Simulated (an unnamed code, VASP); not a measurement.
One calculation of Sn2PbO3, two programs

```
CELL_PARAMETERS angstrom
3.91970 0.00000 0.00000
0.00000 3.91970 0.00000
0.00000 0.00000 15.66076
ATOMIC_POSITIONS crystal
Sn 0.00000 0.00000 0.08143
Sn 0.50000 0.50000 0.25308
Sn 0.50000 0.50000 0.59461
Sn 0.50000 0.50000 0.93536
Pb 0.00000 0.00000 0.40502
Pb 0.00000 0.00000 0.74673
O 0.00000 0.50000 0.00520
O 0.00000 0.50000 0.32253
O 0.00000 0.50000 0.66415
O 0.50000 0.00000 0.00520
O 0.50000 0.00000 0.32253
O 0.50000 0.00000 0.66415
```

Alike in both runs: functional PBE; k mesh 8 × 8 × 2; occupations gaussian, width 0.02 eV; no spin polarisation.

The unnamed code relaxed the structure, and its values are those at the end. VASP's run is a single point on that final structure, the one shown.

```csv
,VASP,unnamed code
version,VASP 6.6.1,unnamed code
potentials or method,"VASP PAW PBE potentials, release 64 (Sn_d, Pb_d, O)","scalar-relativistic, plane waves, PAW"
plane-wave cutoff (eV),520,420
valence electrons in the cell,120,120
```

|  | VASP | unnamed code | unnamed code less VASP |
| --- | --- | --- | --- |
| gap on the k mesh at the Fermi level (eV) | 0.85 | 0.85 | -0.003 |
| least direct gap on the mesh (eV) | 1.53 | 1.57 | +0.034 |
| pressure (GPa) | 0.1 | 0.0 | -0.12 |
| rms of the force components (eV/Å) | 0.027 | 0.002 | -0.0250 |

Spin-orbit coupling is off throughout.

Run times:

|  | unnamed code | VASP |
| --- | --- | --- |
| wall time | 6.6 min | not given |
| run on | 1 thread | 2 cores (one MPI rank each) |
| processor | Intel Xeon Platinum 8259CL (Skylake/Cascade Lake) | Intel Xeon Platinum 8488C (Sapphire Rapids) |
| launch command | `dft run input.yaml --threads 1 --pin off --max-ram 2560MiB --backend cpu --events-out ev --progress --plain --runs-dir out` | `mpirun -np 2 vasp_std > vasp.out` |

Each run was timed once on a shared host, so it is rough. The unnamed code's time covers its whole relaxation, of 7 steps. The unnamed code was a development build.
